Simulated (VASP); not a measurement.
A run of VASP 6.6.1 is set up as follows.

File POSCAR:

```
Ga2SbP
1.0
    4.0855190719      0.0000000000      0.0000000000
   -2.0427595359      3.5381633039      0.0000000000
    0.0000000000      0.0000000000      6.7573349653
P Sb Ga
1 1 2
Direct
    0.6666666667      0.3333333333     -0.0007748172
    0.3333333333      0.6666666667      0.4973796795
    0.6666666667      0.3333333333      0.6488041183
    0.3333333333      0.6666666667      0.1045910194
```

INCAR.step1

```
SYSTEM = Ga2SbP
ALGO = Normal ; EDIFF = 1E-5
ENCUT = 550 ; GGA = PE
GGA_COMPAT = .False. ; ISMEAR = -1
LASPH = .True. ; LCHARG = .False.
LREAL = .False. ; LWAVE = .True.
NBANDS = 26 ; NELM = 120
PREC = Accurate ; SIGMA = 0.02
```

INCAR.step2

```
SYSTEM = Ga2SbP
ALGO = Normal ; EDIFF = 1E-6
ENCUT = 550 ; GGA_COMPAT = .False.
ISIF = 2 ; ISMEAR = -1
ISTART = 1 ; LASPH = .True.
LCHARG = .False. ; LMIXTAU = .True.
LREAL = .False. ; LWAVE = .False.
METAGGA = R2SCAN ; NBANDS = 26
NELM = 120 ; PREC = Accurate
SIGMA = 0.02
```

File KPOINTS:

```
k-points
0
Gamma
  6 6 4
  0 0 0
```

Potentials or basis: VASP PAW PBE potentials, release 64 (P, Sb, Ga_d).

The run is started by

```sh
$ cat potpaw_PBE.64/P/POTCAR potpaw_PBE.64/Sb/POTCAR potpaw_PBE.64/Ga_d/POTCAR > POTCAR
$ cp INCAR.step1 INCAR
$ mpirun -np 1 vasp_std > vasp.out
$ cp INCAR.step2 INCAR
$ mpirun -np 1 vasp_std > vasp.out
```

Q: Predict the largest force.

A: 0.015 eV/Å.

Q: What does it give for the pressure?

A: 0.1 GPa.

Forces on the atoms (eV/Å):
```
P    0.000  0.000  0.000
Sb   0.000  0.000  0.004
Ga   0.000  0.000  0.011
Ga   0.000  0.000 -0.015
```

Caveat: the PAW data sets were made with another functional, which shifts forces and pressure a little.

The r2SCAN single point behind this (4 atoms in its input) took 5.2 min of wall time on one MPI rank of Intel Xeon 8259CL. The host was shared, so the time is rough.
